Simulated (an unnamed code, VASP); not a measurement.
## Two plane-wave programs on In4PN3

```
N In P
1.0
    -2.70232    2.70232    5.30720
     2.70232   -2.70232    5.30720
     2.70232    2.70232   -5.30720
N In P
3 4 1
Direct
  0.25000 0.75000 0.50000
  0.50000 0.50000 0.00000
  0.75000 0.25000 0.50000
  0.85980 0.41047 0.00000
  0.14020 0.14020 0.55066
  0.41047 0.85980 0.00000
  0.58953 0.58953 0.44934
  0.00000 0.00000 0.00000
```

Alike in both runs: task single point; functional PBE; k mesh 6 × 6 × 6; occupations fermi-dirac, width 0.02 eV; no spin polarisation.

|  | VASP | unnamed code |
| --- | --- | --- |
| version | VASP 6.6.1 | unnamed code |
| potentials or method | VASP PAW PBE potentials, release 64 (N, In_d, P) | plane waves, PAW |
| plane-wave cutoff (eV) | 520 | 420 |
| valence electrons in the cell | 72 | 72 |

The unnamed code gave:

- pressure (GPa): -5.1
- rms of the force components (eV/Å): 0.024

**Question.** Estimate VASP's values.

**Answer.** Pressure (GPa): -5.0; rms of the force components (eV/Å): 0.031.

Time and hardware:

|  | VASP | unnamed code |
| --- | --- | --- |
| wall time | not given | 7.4 s |
| run on | 1 core | 2 threads |
| processor | Intel Xeon 6975P-C (Granite Rapids) | Arm Neoverse V2 |
| launch command | `mpirun -np 1 vasp_std > vasp.out` | `dft run input.yaml --threads 2 --pin off --max-ram 3686MiB --backend cpu --events-out ev --progress --plain --runs-dir out` |

Each run was timed once on a host shared with other jobs, which can slow it. A time includes anything else that the run computed. The unnamed code was a development build. These times show the scale of the cost.
